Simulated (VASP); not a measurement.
# P (P6_222) in VASP: notebook

Runs on P. Level: PBE. Tasks: single point, relaxation of cell and atoms.

Program: VASP 6.6.1. These are calculated values, not measurements. Logs are shortened: lines on timing, memory, paths and dates and some standing lists are left out, and cuts for length are marked.

### Step 1. The cell of the first run

It takes space group P6_222 (No. 180, hexagonal). The conventional cell has a = 3.425 Å, b = 3.425 Å, c = 3.850 Å, α = 90.00°, β = 90.00°, γ = 120.00°. Within 2.8 Å of P (site symmetry 222) lie 4 P at 2.14 Å.

### Step 2. Single point, PBE

Contents of INCAR:

```
PREC = Accurate ; ENCUT = 500
EDIFF = 1E-6 ; ISMEAR = 0
SIGMA = 0.1 ; LREAL = F
LASPH = T ; NELM = 120
ALGO = Normal ; ISIF = 2
LWAVE = F ; LCHARG = F
GGA = PE ; NBANDS = 14
GGA_COMPAT = F
```

Contents of KPOINTS:

```
regular mesh
0
Gamma
  6 6 4
```

Contents of POSCAR:

```
P
1.0
    3.4251782700      0.0000000000      0.0000000000
   -1.7125891300      2.9662913900      0.0000000000
    0.0000000000      0.0000000000      3.8496423400
P
3
Direct
    0.0000000000      0.5000000000      0.6666666700
    0.5000000000      0.5000000000      0.3333333300
    0.5000000000      0.0000000000      0.0000000000
```

Potentials or basis: VASP PAW PBE potentials, release 64 (P).

Started as:

```console
$ cat potpaw_PBE.64/P/POTCAR > POTCAR
$ mpirun -np 1 vasp_std > vasp.out
```

OUTCAR:

```text
PREC = Accurate
   ENCUT = 500
   EDIFF = 1E-6
   ISMEAR = 0
   LREAL = F
   LASPH = T
   NELM = 120
   ISIF = 2
   GGA = PE

 ion  position               nearest neighbor table
   1  0.000  0.500  0.667-   3 2.14   3 2.14   2 2.14   2 2.14
   2  0.500  0.500  0.333-   3 2.14   3 2.14   1 2.14   1 2.14
   3  0.500  0.000  0.000-   2 2.14   2 2.14   1 2.14   1 2.14

  LATTYP: Found a hexagonal cell.
 ALAT       =     3.4251782700
 C/A-ratio  =     1.1239246651

  Lattice vectors:

 A1 = (   3.4251782700,   0.0000000000,   0.0000000000)
 A2 = (  -1.7125891300,   2.9662913900,   0.0000000000)
 A3 = (   0.0000000000,   0.0000000000,   3.8496423400)

Analysis of symmetry for initial positions (statically):
=====================================================================
 Subroutine PRICEL returns:
 Original cell was already a primitive cell.

 Routine SETGRP: Setting up the symmetry group for a
 hexagonal supercell.

 Subroutine GETGRP returns: Found 12 space group operations
 (whereof  4 operations were pure point group operations)
 out of a pool of 24 trial point group operations.

The static configuration has the point symmetry D_2 .
 The point group associated with its full space group is D_6 .

Analysis of symmetry for dynamics (positions and initial velocities):
=====================================================================
 Subroutine PRICEL returns:
 Original cell was already a primitive cell.

 Routine SETGRP: Setting up the symmetry group for a
 hexagonal supercell.

 Subroutine GETGRP returns: Found 12 space group operations
 (whereof  4 operations were pure point group operations)
 out of a pool of 24 trial point group operations.

The dynamic configuration has the point symmetry D_2 .
 The point group associated with its full space group is D_6 .

 Subroutine INISYM returns: Found 12 space group operations
 (whereof  4 operations are pure point group operations),
 and found     1 'primitive' translations

----------------------------------------------------------------------------------------

                                     Primitive cell

  volume of cell :      39.1127

  direct lattice vectors                    reciprocal lattice vectors
     3.425178270  0.000000000  0.000000000     0.291955607  0.168560648  0.000000000
    -1.712589130  2.966291390  0.000000000     0.000000000  0.337121297  0.000000000
     0.000000000  0.000000000  3.849642340     0.000000000  0.000000000  0.259764392

  length of vectors
     3.425178270  3.425178264  3.849642340     0.337121296  0.337121297  0.259764392

  position of ions in fractional coordinates (direct lattice)
     1.000000000  0.500000000  0.666666670
     0.500000000  0.500000000  0.333333330
     0.500000000  0.000000000  0.000000000

  ion indices of the primitive-cell ions
   primitive index   ion index
                 1           1
                 2           2
                 3           3

----------------------------------------------------------------------------------------

 KPOINTS: regular mesh

Automatic generation of k-mesh.
 Grid dimensions read from file:
 generate k-points for:    6    6    4

 Generating k-lattice:

  Cartesian coordinates                     Fractional coordinates (reciprocal lattice)
     0.048659268  0.028093441  0.000000000     0.166666667 -0.000000000  0.000000000
     0.000000000  0.056186883  0.000000000     0.000000000  0.166666667  0.000000000
     0.000000000  0.000000000  0.064941098     0.000000000  0.000000000  0.250000000

  Length of vectors
     0.056186883  0.056186883  0.064941098

  Shift w.r.t. Gamma in fractional coordinates (k-lattice)
     0.000000000  0.000000000  0.000000000

 Subroutine IBZKPT returns following result:
 ===========================================

 Found     21 irreducible k-points:

 Following reciprocal coordinates:
            Coordinates               Weight
  0.000000  0.000000  0.000000      1.000000
  0.166667  0.000000  0.000000      6.000000
  0.333333  0.000000  0.000000      6.000000
  0.500000 -0.000000  0.000000      3.000000
  0.166667  0.166667  0.000000      6.000000
  0.333333  0.166667  0.000000     12.000000
[... 13 lines left out ...]
  0.333333  0.166667  0.500000     12.000000
  0.333333  0.333333  0.500000      2.000000
   k-points           NKPTS =     21   k-points in BZ     NKDIM =     21   number of bands    NBANDS=     14
   number of dos      NEDOS =    301   number of ions     NIONS =      3
   total plane-waves  NPLWV =  21952
   dimension x,y,z NGX =    28 NGY =   28 NGZ =   28
   dimension x,y,z NGXF=    56 NGYF=   56 NGZF=   56
   ions per type =               3
   NGX,Y,Z   is equivalent  to a cutoff of  13.59, 13.59, 12.09 a.u.
   NGXF,Y,Z  is equivalent  to a cutoff of  27.18, 27.18, 24.18 a.u.
 SYSTEM =  unknown system
   PREC   = accura    normal or accurate (medium, high low for compatibility)
   ISTART =      0    job   : 0-new  1-cont  2-samecut
   ICHARG =      2    charge: 1-file 2-atom 10-const
   ISPIN  =      1    spin polarized calculation?
   LNONCOLLINEAR =      F non collinear calculations
   LSORBIT =      F    spin-orbit coupling
   LASPH  =      T    aspherical Exc in radial PAW
   ENCUT  =  500.0 eV  36.75 Ry    6.06 a.u.   6.24  6.24  7.02*2*pi/ulx,y,z
   NELM   =    120;   NELMIN=  2; NELMDL= -5     # of ELM steps
   EDIFF  = 0.1E-05   stopping-criterion for ELM
   LREAL  =      F    real-space projection
   EDIFFG = 0.1E-04   stopping-criterion for IOM
   NSW    =      0    number of steps for IOM
   IBRION =     -1    ionic relax: 0-MD 1-quasi-New 2-CG
   NFREE  =      0    steps in history (QN), initial steepest desc. (CG)
   ISIF   =      2    stress and relaxation
   ISYM   =      2    0-nonsym 1-usesym 2-fastsym
   POTIM  = 0.5000    time-step for ionic-motion
   TEBEG  =    0.0;   TEEND  =   0.0 temperature during run
   PSTRESS=    0.0 pullay stress
   NELECT =      15.0000    total number of electrons
   NUPDOWN=      -1.0000    fix difference up-down
   EMIN   =  10.00;   EMAX   =-10.00  energy-range for DOS
   EFERMI =   0.00;   METHOD = LEGACY
   ISMEAR =     0;   SIGMA  =   0.10  broadening in eV -4-tet -1-fermi 0-gaus
   EFERMI_NEDOS =   21; number of points for ismear=-14 and -15
   IALGO  =     38    algorithm
   IMIX   =      4    mixing-type and parameters
     AMIX     =   0.40;   BMIX     =  1.00
     AMIX_MAG =   1.60;   BMIX_MAG =  1.00
  volume/ion in A,a.u.               =      13.04        87.98
  Fermi-wavevector in a.u.,A,eV,Ry     =   1.189413  2.247665 19.248217  1.414704
  Thomas-Fermi vector in A             =   2.325521
   LORBIT       =      0    0 simple, 1 ext, 2 COOP (PROOUT), +10 PAW based schemes
   GGA     = PE    functional components
   LHFCALC =     F    Hartree Fock is set to
   AEXX    =    0.0000 exact exchange contribution
   IVDW    =     0    specifies the selected vdW correction
   LEPSILON=     F    determine dielectric tensor
   LRPA    =     F    only Hartree local field effects (RPA)
 non-spin polarized calculation
 Gauss-broadening in eV      SIGMA  =   0.10
  energy-cutoff  :      500.00
  volume of cell :       39.11
 maximum number of plane-waves:      1004
 NGX is ok and might be reduce to    28
   NGX = 13   NGY = 13   NGZ = 15

 number of electron      14.9999999 magnetization

 Free energy of the ion-electron system (eV)
  ---------------------------------------------------
  ext. energy  EPLUGINS =         0.00000000
  ---------------------------------------------------
  free energy    TOTEN  =       -13.26403359 eV

  energy without entropy =      -13.25895804  energy(sigma->0) =      -13.26149582

 E-fermi :  11.7010     XC(G=0): -11.7204

 val. band max:       11.6266480106   @ k =   0.0000   0.0000   0.2500
 cond. band min:      11.7879047436   @ k =   0.3333   0.3333   0.2500
 fundamental gap:      0.1612567330
 Fermi energy:        11.7010243863

 k-point     1 :       0.0000    0.0000    0.0000
  band No.  band energies     occupation
      1      -6.9419      2.00000
      2       1.7649      2.00000
      3       1.7649      2.00000
      4       5.0464      2.00000
      5       8.1465      2.00000
      6       8.1465      2.00000
      7      10.7829      2.00000
      8      10.7829      2.00000
      9      14.2456      0.00000
     10      14.5636      0.00000
     11      14.5636      0.00000
     12      15.6195      0.00000
     13      17.4177      0.00000
     14      18.2990      0.00000

 k-point     2 :       0.1667    0.0000    0.0000
  band No.  band energies     occupation
      1      -6.5359      2.00000
      2       1.4793      2.00000
      3       2.0480      2.00000
      4       4.1348      2.00000
      5       6.7463      2.00000
      6       7.1585      2.00000
      7      11.8132      0.11280
      8      12.8383      0.00000
      9      13.1202      0.00000
     10      13.1914      0.00000
     11      15.6842      0.00000
     12      15.8137      0.00000
     13      16.3515      0.00000
     14      17.2208      0.00000

 k-point     3 :       0.3333    0.0000    0.0000
  band No.  band energies     occupation
      1      -5.3643      2.00000
      2      -0.4896      2.00000
      3       2.7379      2.00000
      4       4.1351      2.00000
      5       5.6243      2.00000
      6       6.1412      2.00000
      7      10.1028      2.00000
      8      10.3215      2.00000
      9      13.6448      0.00000
     10      14.8513      0.00000
     11      15.8905      0.00000
     12      16.6335      0.00000
     13      17.0681      0.00000
     14      17.5780      0.00000
[... 273 lines left out ...]
 k-point    20 :       0.3333    0.1667    0.5000
  band No.  band energies     occupation
      1      -2.6372      2.00000
      2      -1.8892      2.00000
      3       0.2971      2.00000
      4       2.1853      2.00000
      5       4.5146      2.00000
      6       5.3105      2.00000
      7      11.8458      0.04061
      8      12.0397      0.00000
      9      14.5596      0.00000
     10      16.2074      0.00000
     11      16.9406      0.00000
     12      18.0019      0.00000
     13      18.9905      0.00000
     14      21.5786      0.00000

 k-point    21 :       0.3333    0.3333    0.5000
  band No.  band energies     occupation
      1      -2.0361      2.00000
      2      -0.6695      2.00000
      3      -0.6695      2.00000
      4       1.5748      2.00000
      5       3.7661      2.00000
      6       3.7661      2.00000
      7      14.6039      0.00000
      8      14.6039      0.00000
      9      15.0115      0.00000
     10      15.7359      0.00000
     11      15.8116      0.00000
     12      15.8116      0.00000
     13      20.2444      0.00000
     14      20.2444      0.00000

------------------------ aborting loop because EDIFF is reached ----------------------------------------

  FORCE on cell =-STRESS in cart. coord.  units (eV):
  Direction    XX          YY          ZZ          XY          YZ          ZX
  --------------------------------------------------------------------------------------
  -------------------------------------------------------------------------------------
  Total        5.8704366      5.8704366     11.5006979      0.0000000      0.0000000      0.0000000
  in kB      240.4714996    240.4714989    471.1046640      0.0000004      0.0000000      0.0000000
  external PRESSURE =     317.3492208 kB  Pullay stress =       0.0000000 kB

 VOLUME and BASIS-vectors are now :
 -----------------------------------------------------------------------------
  energy-cutoff  :      500.00
  volume of cell :       39.11
      direct lattice vectors                 reciprocal lattice vectors
     3.425178270  0.000000000  0.000000000     0.291955607  0.168560648  0.000000000
    -1.712589130  2.966291390  0.000000000     0.000000000  0.337121297  0.000000000
     0.000000000  0.000000000  3.849642340     0.000000000  0.000000000  0.259764392

 POSITION                                       TOTAL-FORCE (eV/Angst)
 -----------------------------------------------------------------------------------
     -0.85629      1.48315      2.56643        -0.000000     -0.000000     -0.000000
      0.85629      1.48315      1.28321         0.000000      0.000000      0.000000
      1.71259      0.00000      0.00000        -0.000000      0.000000     -0.000000
 -----------------------------------------------------------------------------------
    total drift:                                0.000000      0.000000      0.000003

  FREE ENERGIE OF THE ION-ELECTRON SYSTEM (eV)
  ---------------------------------------------------
  free  energy   TOTEN  =       -13.2640335944 eV

  energy  without entropy=      -13.2589580402  energy(sigma->0) =      -13.26149582
```

It used 16 s of CPU time on 1 thread of Intel Xeon 8259CL, on a shared host.

What came out:

```yaml
Free_energy: -13.2640 eV
Pressure: 31.7 GPa
```

Levels at points of the mesh, in eV from the Fermi level:
```tsv
k point	band 5	band 6	band 7	band 8	band 9	band 10	band 11	band 12
(0.00, 0.00, 0.00)	-3.55	-3.55	-0.92	-0.92	2.54	2.86	2.86	3.92
(0.50, 0.00, 0.00)	-6.46	-5.87	-2.71	-2.69	1.93	2.71	4.08	4.76
(0.00, 0.00, 0.50)	-3.40	-3.37	-0.75	0.60	0.60	0.61	0.61	4.62
(0.50, 0.00, 0.50)	-5.52	-5.03	-2.40	-1.80	3.81	4.75	6.38	6.47
```

Caveat: the k points lie up to 0.41 Å⁻¹ apart.

### Step 3. Single point, PBE

This run uses another cell than the first one, of 15.86 Å³/atom, 1.217 times its volume.

Contents of INCAR:

```
PREC = Accurate
ENCUT = 500
EDIFF = 1E-6
ISMEAR = 0
SIGMA = 0.1
LREAL = False
LASPH = True
NELM = 120
ALGO = Normal
ISIF = 2
LWAVE = False
LCHARG = False
GGA = PE
NBANDS = 14
GGA_COMPAT = False
```

Contents of KPOINTS:

```
Automatic mesh
0
Gamma
  6 6 4
```

Contents of POSCAR:

```
P
1.0
    3.3446491678     -0.0000000028      0.0000000000
   -1.6723245815      2.8965511475      0.0000000000
    0.0000000000      0.0000000000      4.9121968344
P
3
Direct
    0.0000000000      0.5000000000      0.6666666667
    0.5000000000      0.5000000000      0.3333333333
    0.5000000000      0.0000000000      0.0000000000
```

Potentials or basis: VASP PAW PBE potentials, release 64 (P).

Started as:

```console
$ cat potpaw_PBE.64/P/POTCAR > POTCAR
$ mpirun -np 1 vasp_std > vasp.out
```

It used 14 s of CPU time on 1 thread of Intel Xeon 8259CL, on a shared host.

It converged, with:

```yaml
Free_energy: -14.8361 eV
Pressure: -0.1 GPa
```

Levels at points of the mesh, in eV from the Fermi level:
| k point | band 4 | band 5 | band 6 | band 7 | band 8 | band 9 | band 10 | band 11 |
| --- | --- | --- | --- | --- | --- | --- | --- | --- |
| (0.00, 0.00, 0.00) | -2.94 | -0.92 | -0.92 | 1.69 | 1.69 | 2.97 | 2.97 | 4.42 |
| (0.50, 0.00, 0.00) | -6.63 | -5.57 | -4.31 | -2.97 | -0.93 | 1.50 | 1.79 | 3.91 |
| (0.00, 0.00, 0.50) | -3.45 | -1.90 | -1.90 | -1.06 | 2.21 | 2.21 | 3.17 | 3.17 |
| (0.50, 0.00, 0.50) | -7.82 | -3.61 | -3.17 | -1.29 | -0.12 | 1.15 | 1.56 | 2.42 |

Caveat: the k points lie up to 0.36 Å⁻¹ apart.

### Step 4. Relaxation of cell and atoms, PBE

Contents of INCAR:

```
SYSTEM = P
  ALGO = Normal
  EDIFF = 1E-7
  EDIFFG = -0.04
  ENCUT = 500
  GGA = PE
  GGA_COMPAT = .FALSE.
  IBRION = 2
  ISIF = 3
  ISMEAR = 0
  LASPH = .TRUE.
  LCHARG = .FALSE.
  LREAL = .FALSE.
  LWAVE = .FALSE.
  NELM = 120
  NELMIN = 4
  NSW = 90
  PREC = Accurate
  SIGMA = 0.1
```

Contents of KPOINTS:

```
k-points
0
G
  6 6 4
  0 0 0
```

Contents of POSCAR:

```
P
1.0
    3.4251782700      0.0000000000      0.0000000000
   -1.7125891300      2.9662913900      0.0000000000
    0.0000000000      0.0000000000      3.8496423400
P
3
Direct
    0.0000000000      0.5000000000      0.6666666700
    0.5000000000      0.5000000000      0.3333333300
    0.5000000000      0.0000000000      0.0000000000
```

Started as:

```console
$ cat potpaw_PBE.64/P/POTCAR > POTCAR
$ mpirun -np 1 vasp_std > vasp.out
```

It used 130 s of CPU time on 1 thread of Intel Xeon 8259CL, with other jobs on the host.

The run converged. Its results:

```yaml
Free_energy: -14.8333 eV
Relaxed_volume: 15.85 Å³/atom
Relaxed_cell: a = 3.344 Å, b = 3.344 Å, c = 4.910 Å, α = 90.00°, β = 90.00°, γ = 120.00°
Space_group_after_relaxing_to_0.05_Å: P6_222 (No. 180)
Energy_gained_by_relaxing: 523.1 meV/atom
Ionic_steps: 12
Pressure_after_relaxing: 0.0 GPa
```

The path:
| step | energy change (eV) | largest force (eV/Å) | pressure (GPa) | volume (Å³) |
| --- | --- | --- | --- | --- |
| 1 | 0.0000 | 0.0000 | 31.73 | 39.11 |
| 2 | -1.2093 | 0.0000 | -2.88 | 55.51 |
| 3 | -1.2228 | 0.0000 | -0.90 | 53.29 |
| 4 | -1.2227 | 0.0000 | -1.22 | 53.61 |
| 5 | -1.3070 | 0.0000 | -2.08 | 53.02 |
| 6 | -1.4324 | 0.0000 | -2.69 | 52.09 |
| 7 | -1.5346 | 0.0000 | -3.73 | 49.96 |
| 8 | -1.5324 | 0.0000 | -3.69 | 50.41 |
| 9 | -1.5637 | 0.0000 | 0.52 | 47.06 |
| 10 | -1.5666 | 0.0000 | -0.57 | 47.73 |
| 11 | -1.5690 | 0.0000 | 0.23 | 47.48 |
| 12 | -1.5693 | 0.0000 | 0.02 | 47.54 |

Final structure:
```yaml
crystal:
  lattice:
    - [3.34383, 0.00000, 0.00000]
    - [-1.67191, 2.89584, 0.00000]
    - [0.00000, 0.00000, 4.90992]
  atoms:
    - { symbol: P, position: [0.00000, 0.50000, 0.66667] }
    - { symbol: P, position: [0.50000, 0.50000, 0.33333] }
    - { symbol: P, position: [0.50000, 0.00000, 0.00000] }
```

Levels at points of the mesh, in eV from the Fermi level:
```
           k point  band 4  band 5  band 6  band 7  band 8  band 9  band 10  band 11
(0.00, 0.00, 0.00)   -2.94   -0.92   -0.92    1.69    1.69    2.97     2.97     4.82
(0.50, 0.00, 0.00)   -6.63   -5.57   -4.32   -2.97   -0.94    1.50     1.79     3.91
(0.00, 0.00, 0.50)   -3.44   -1.90   -1.90   -1.06    2.21    2.21     3.17     3.17
(0.50, 0.00, 0.50)   -7.83   -3.61   -3.18   -1.28   -0.12    1.15     1.56     2.43
```

Caveat: the k points lie up to 0.36 Å⁻¹ apart in the final cell; the volume moved by over 15 % at a fixed basis, so the end points are rough.

[end of part 1 of 2]
